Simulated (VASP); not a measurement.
# Si16As (a cell with a defect) in VASP: single point with PBE

Aim: the single point of Si16As (a cell with a defect) with PBE.

All numbers are computed with VASP 6.6.1; they aren't measurements. Logs are shortened: lines on timing, memory, paths and dates and some standing lists are left out, and cuts for length are marked.

### 1 The cell of the first run

The cell holds a defect, 17 atoms: a = 7.679 Å, b = 7.679 Å, c = 7.679 Å, α = 60.00°, β = 60.00°, γ = 60.00°.

### 2 Single point, PBE, collinear spin

File INCAR:

```
  PREC = Accurate
  ENCUT = 520
  EDIFF = 1E-7
  ISMEAR = 0
  SIGMA = 0.02
  LREAL = Auto
  LASPH = True
  NELM = 150
  ALGO = Normal
  ISIF = 2
  LWAVE = False
  LCHARG = True
  ISPIN = 2
  MAGMOM = 0 0 0 0 0 0 0 0 0 0 0 0 0 0 0 0 1
  LORBIT = 11
  GGA = PE
  LELF = True
  LVHAR = True
  NBANDS = 52
```

File KPOINTS:

```
Automatic mesh
0
Gamma
  2 2 2
```

File POSCAR:

```
Si16As
1.0
    0.0000000000      5.4300000000      5.4300000000
    5.4300000000      0.0000000000      5.4300000000
    5.4300000000      5.4300000000      0.0000000000
Si As
16 1
Direct
   -0.0235209194     -0.0230599703      0.0711610221
    0.1272011755      0.1278422317      0.1388331036
    0.0132405343      0.0134103474      0.5117971868
    0.1019008585      0.1021632553      0.6953697827
    0.0175716958      0.4981590084     -0.0125596307
    0.1271988432      0.6076317701      0.1387265537
    0.0128266734      0.4632786951      0.5117229955
    0.1618548096      0.6120640680      0.6144717916
    0.4974724239      0.0182749069     -0.0126586939
    0.6072181833      0.1276704032      0.1385242703
    0.4628817674      0.0130506217      0.5114403849
    0.6115710337      0.1627494700      0.6144151656
    0.4975590470      0.4980283959     -0.0128003222
    0.6483501124      0.6490224822      0.0546823031
    0.5228770159      0.5237497102      0.4305341238
    0.6121341182      0.6118821835      0.6141905927
    0.8121166974      0.8133633205      0.5631515804
```

Potentials or basis: VASP PAW PBE potentials, release 64 (Si, As).

The run is started by

```
$ cat potpaw_PBE.64/Si/POTCAR potpaw_PBE.64/As/POTCAR > POTCAR
$ mpirun -np 1 vasp_std > vasp.out
```

OUTCAR:

```text
PREC = Accurate
   ENCUT = 520
   EDIFF = 1E-7
   ISMEAR = 0
   LREAL = Auto
   LASPH = True
   NELM = 150
   ISIF = 2
   ISPIN = 2
   LORBIT = 11
   GGA = PE

 ion  position               nearest neighbor table
   1  0.976  0.977  0.071-   2 2.34  10 2.34   6 2.34   4 2.36
   2  0.127  0.128  0.139-   9 2.33   5 2.33   3 2.34   1 2.34
   3  0.013  0.013  0.512-   4 2.30   2 2.34  17 2.46   8 2.52  12 2.53
   4  0.102  0.102  0.695-   3 2.30  11 2.30   7 2.30   1 2.36
   5  0.018  0.498  0.987-   2 2.33   6 2.33   8 2.34  14 2.34
   6  0.127  0.608  0.139-  13 2.33   5 2.33   7 2.34   1 2.34
   7  0.013  0.463  0.512-   4 2.30   6 2.34  17 2.46   8 2.52  16 2.52
   8  0.162  0.612  0.614-  15 2.30   5 2.34  17 2.46   7 2.52   3 2.52
   9  0.497  0.018  0.987-   2 2.33  10 2.33  12 2.34  14 2.34
  10  0.607  0.128  0.139-   9 2.33  13 2.33  11 2.34   1 2.34
  11  0.463  0.013  0.511-   4 2.30  10 2.34  17 2.46  16 2.52  12 2.52
  12  0.612  0.163  0.614-  15 2.30   9 2.34  17 2.46  11 2.52   3 2.53
  13  0.498  0.498  0.987-  10 2.33   6 2.33  16 2.34  14 2.34
  14  0.648  0.649  0.055-   5 2.34  13 2.34   9 2.34  15 2.36
  15  0.523  0.524  0.431-  16 2.30  12 2.30   8 2.30  14 2.36
  16  0.612  0.612  0.614-  15 2.30  13 2.34  17 2.46   7 2.52  11 2.52
  17  0.812  0.813  0.563-  12 2.46  11 2.46   8 2.46   3 2.46   7 2.46  16 2.46

  LATTYP: Found a face centered cubic cell.
 ALAT       =    10.8600000000

  Lattice vectors:

 A1 = (   0.0000000000,   5.4300000000,   5.4300000000)
 A2 = (   5.4300000000,   0.0000000000,   5.4300000000)
 A3 = (   5.4300000000,   5.4300000000,   0.0000000000)

Analysis of symmetry for initial positions (statically):
=====================================================================
 Subroutine PRICEL returns:
 Original cell was already a primitive cell.

 Routine SETGRP: Setting up the symmetry group for a
 face centered cubic supercell.

 Subroutine GETGRP returns: Found  1 space group operations
 (whereof  1 operations were pure point group operations)
 out of a pool of 48 trial point group operations.

The static configuration has the point symmetry C_1 .

Analysis of symmetry for dynamics (positions and initial velocities):
=====================================================================
 Subroutine PRICEL returns:
 Original cell was already a primitive cell.

 Routine SETGRP: Setting up the symmetry group for a
 face centered cubic supercell.

 Subroutine GETGRP returns: Found  1 space group operations
 (whereof  1 operations were pure point group operations)
 out of a pool of 48 trial point group operations.

The dynamic configuration has the point symmetry C_1 .

Analysis of structural, dynamic, and magnetic symmetry:
=====================================================================
 Subroutine PRICEL returns:
 Original cell was already a primitive cell.

 Routine SETGRP: Setting up the symmetry group for a
 face centered cubic supercell.

 Subroutine GETGRP returns: Found  1 space group operations
 (whereof  1 operations were pure point group operations)
 out of a pool of 48 trial point group operations.

The overall configuration has the point symmetry C_1 .

 Subroutine INISYM returns: Found  1 space group operations
 (whereof  1 operations are pure point group operations),
 and found     1 'primitive' translations

----------------------------------------------------------------------------------------

                                     Primitive cell

  volume of cell :     320.2060

  direct lattice vectors                    reciprocal lattice vectors
     0.000000000  5.430000000  5.430000000    -0.092081031  0.092081031  0.092081031
     5.430000000  0.000000000  5.430000000     0.092081031 -0.092081031  0.092081031
     5.430000000  5.430000000  0.000000000     0.092081031  0.092081031 -0.092081031

  length of vectors
     7.679179644  7.679179644  7.679179644     0.159489025  0.159489025  0.159489025

  position of ions in fractional coordinates (direct lattice)
     0.976479081  0.976940030  0.071161022
     0.127201175  0.127842232  0.138833104
[... 74 lines left out ...]
   total plane-waves  NPLWV = 216000
   dimension x,y,z NGX =    60 NGY =   60 NGZ =   60
   dimension x,y,z NGXF=   120 NGYF=  120 NGZF=  120
   ions per type =              16   1
   NGX,Y,Z   is equivalent  to a cutoff of  12.99, 12.99, 12.99 a.u.
   NGXF,Y,Z  is equivalent  to a cutoff of  25.98, 25.98, 25.98 a.u.
 SYSTEM =  unknown system
   PREC   = accura    normal or accurate (medium, high low for compatibility)
   ISTART =      0    job   : 0-new  1-cont  2-samecut
   ICHARG =      2    charge: 1-file 2-atom 10-const
   ISPIN  =      2    spin polarized calculation?
   LNONCOLLINEAR =      F non collinear calculations
   LSORBIT =      F    spin-orbit coupling
   LASPH  =      T    aspherical Exc in radial PAW
   ENCUT  =  520.0 eV  38.22 Ry    6.18 a.u.  14.28 14.28 14.28*2*pi/ulx,y,z
   NELM   =    150;   NELMIN=  2; NELMDL= -5     # of ELM steps
   EDIFF  = 0.1E-06   stopping-criterion for ELM
   LREAL  =      T    real-space projection
   EDIFFG = 0.1E-05   stopping-criterion for IOM
   NSW    =      0    number of steps for IOM
   IBRION =     -1    ionic relax: 0-MD 1-quasi-New 2-CG
   NFREE  =      0    steps in history (QN), initial steepest desc. (CG)
   ISIF   =      2    stress and relaxation
   ISYM   =      2    0-nonsym 1-usesym 2-fastsym
   POTIM  = 0.5000    time-step for ionic-motion
   TEBEG  =    0.0;   TEEND  =   0.0 temperature during run
   PSTRESS=    0.0 pullay stress
   NELECT =      69.0000    total number of electrons
   NUPDOWN=      -1.0000    fix difference up-down
   EMIN   =  10.00;   EMAX   =-10.00  energy-range for DOS
   EFERMI =   0.00;   METHOD = LEGACY
   ISMEAR =     0;   SIGMA  =   0.02  broadening in eV -4-tet -1-fermi 0-gaus
   EFERMI_NEDOS =   21; number of points for ismear=-14 and -15
   IALGO  =     38    algorithm
   IMIX   =      4    mixing-type and parameters
     AMIX     =   0.40;   BMIX     =  1.00
     AMIX_MAG =   1.60;   BMIX_MAG =  1.00
  volume/ion in A,a.u.               =      18.84       127.11
  Fermi-wavevector in a.u.,A,eV,Ry     =   0.981480  1.854728 13.106528  0.963303
  Thomas-Fermi vector in A             =   2.112490
   LORBIT       =     11    0 simple, 1 ext, 2 COOP (PROOUT), +10 PAW based schemes
   GGA     = PE    functional components
   LHFCALC =     F    Hartree Fock is set to
   AEXX    =    0.0000 exact exchange contribution
   IVDW    =     0    specifies the selected vdW correction
   LEPSILON=     F    determine dielectric tensor
   LRPA    =     F    only Hartree local field effects (RPA)
 spin polarized calculation
 Gauss-broadening in eV      SIGMA  =   0.02
  energy-cutoff  :      520.00
  volume of cell :      320.21
 maximum number of plane-waves:      8646
 NGX is ok and might be reduce to    60

 number of electron      69.0000000 magnetization       0.5035904

 Free energy of the ion-electron system (eV)
  ---------------------------------------------------
  ext. energy  EPLUGINS =         0.00000000
  ---------------------------------------------------
  free energy    TOTEN  =       -86.67961089 eV

  energy without entropy =      -86.67730162  energy(sigma->0) =      -86.67845626

 E-fermi :   6.7329     XC(G=0):  -9.7511

 val. band max:        6.7074971746   @ k =   0.5000   0.5000   0.5000
 cond. band min:       6.7362035817   @ k =   0.5000   0.0000   0.5000
 fundamental gap:      0.0287064070
 Fermi energy:         6.7328727895

 spin component 1

 k-point     1 :       0.0000    0.0000    0.0000
  band No.  band energies     occupation
      1      -7.2005      1.00000
      2      -4.6561      1.00000
      3      -3.6990      1.00000
      4      -3.6949      1.00000
      5      -3.5189      1.00000
      6      -3.0596      1.00000
[... 381 lines left out ...]
     45      10.2776      0.00000
     46      10.3069      0.00000
 Fermi energy:         6.7328727895

 spin component 2

 k-point     1 :       0.0000    0.0000    0.0000
  band No.  band energies     occupation
      1      -7.1480      1.00000
      2      -4.6294      1.00000
      3      -3.6664      1.00000
      4      -3.6632      1.00000
      5      -3.4951      1.00000
      6      -3.0094      1.00000
[... 381 lines left out ...]
     45      10.3284      0.00000
     46      10.3383      0.00000
 [bands above 46 left out]

------------------------ aborting loop because EDIFF is reached ----------------------------------------

  FORCE on cell =-STRESS in cart. coord.  units (eV):
  Direction    XX          YY          ZZ          XY          YZ          ZX
  --------------------------------------------------------------------------------------
  -------------------------------------------------------------------------------------
  Total       10.8548485     10.8552678     10.8983128     -2.2165351      2.2627354      2.2522234
  in kB       54.3131344     54.3152323     54.5306113    -11.0906171     11.3217842     11.2691866
  external PRESSURE =      54.3863260 kB  Pullay stress =       0.0000000 kB

 VOLUME and BASIS-vectors are now :
 -----------------------------------------------------------------------------
  energy-cutoff  :      520.00
  volume of cell :      320.21
      direct lattice vectors                 reciprocal lattice vectors
     0.000000000  5.430000000  5.430000000    -0.092081031  0.092081031  0.092081031
     5.430000000  0.000000000  5.430000000     0.092081031 -0.092081031  0.092081031
     5.430000000  5.430000000  0.000000000     0.092081031  0.092081031 -0.092081031

 POSITION                                       TOTAL-FORCE (eV/Angst)
 -----------------------------------------------------------------------------------
      5.69119      5.68869     10.60707        -0.005291     -0.004401      0.002830
      1.44805      1.44457      1.38489         0.000219     -0.000830     -0.003292
      2.85188      2.85095      0.14471        -0.000397     -0.000247      0.011793
      4.33060      4.32918      1.10807         0.002978      0.001081     -0.000149
      8.06680      5.45722      2.80042         0.001032      0.000330      0.001355
      4.05273      1.44397      3.99013         0.001804     -0.002749     -0.001133
[... 9 lines left out ...]
      6.65758      6.65894      6.64641         0.000848     -0.001921     -0.014293
      7.47448      7.46771      8.82636        -0.004245      0.000138      0.000479
 -----------------------------------------------------------------------------------
    total drift:                                0.000525     -0.000828      0.002507

  FREE ENERGIE OF THE ION-ELECTRON SYSTEM (eV)
  ---------------------------------------------------
  free  energy   TOTEN  =       -86.6796108923 eV

  energy  without entropy=      -86.6773016198  energy(sigma->0) =      -86.67845626

 total charge

# of ion       s       p       d       tot
------------------------------------------
    1        0.749   0.929   0.000   1.679
    2        0.744   0.951   0.000   1.695
    3        0.772   0.887   0.000   1.659
    4        0.762   0.950   0.000   1.712
    5        0.744   0.951   0.000   1.695
    6        0.744   0.951   0.000   1.695
[... 9 lines left out ...]
   16        0.772   0.888   0.000   1.659
   17        1.299   1.468   0.111   2.878
--------------------------------------------------
tot         13.418  16.259   0.111  29.788

 magnetization (x)

# of ion       s       p       d       tot
------------------------------------------
    1       -0.000  -0.000   0.000  -0.000
    2        0.000   0.000   0.000   0.000
    3        0.005   0.009   0.000   0.014
    4        0.011   0.003   0.000   0.014
    5        0.000   0.000   0.000   0.001
    6        0.000   0.000   0.000   0.000
[... 9 lines left out ...]
   16        0.005   0.009   0.000   0.014
   17        0.000   0.049  -0.000   0.049
--------------------------------------------------
tot          0.053   0.108  -0.000   0.161
```

Run time: 10 min. Hardware: 1 thread of Intel Xeon 8481C, shared host; peak memory 0.71 GiB.

Results:

| Item | Value |
| --- | --- |
| Free energy | -86.6796 eV |
| Pressure | 5.4 GPa |
| Largest force | 0.027 eV/Å |
| Net moment | 0.50 μB per cell |
| Site moments | Si -0.00, +0.00, +0.01 (each value once); As +0.05 μB |
| Valence electrons inside the program's atomic spheres | Si 1.68, 1.70, 1.66, 1.71 (each value once); As 2.88 |

Forces on the atoms (eV/Å):
```
Si  -0.005 -0.004  0.003
Si   0.000 -0.001 -0.003
Si   0.000  0.000  0.012
Si   0.003  0.001  0.000
Si   0.001  0.000  0.001
Si   0.002 -0.003 -0.001
Si  -0.022  0.005 -0.005
Si  -0.004  0.024  0.010
Si  -0.002  0.004  0.001
Si  -0.002 -0.001  0.000
Si   0.007 -0.024 -0.008
Si   0.022 -0.004  0.006
Si  -0.001  0.001  0.002
Si   0.007  0.005 -0.006
Si  -0.003 -0.001  0.000
Si   0.001 -0.002 -0.014
As  -0.004  0.000  0.000
```

Stress tensor (GPa, compression positive):
```
 5.43 -1.11  1.13
-1.11  5.43  1.13
 1.13  1.13  5.45
```

Caveat: the k points lie up to 0.50 Å⁻¹ apart.
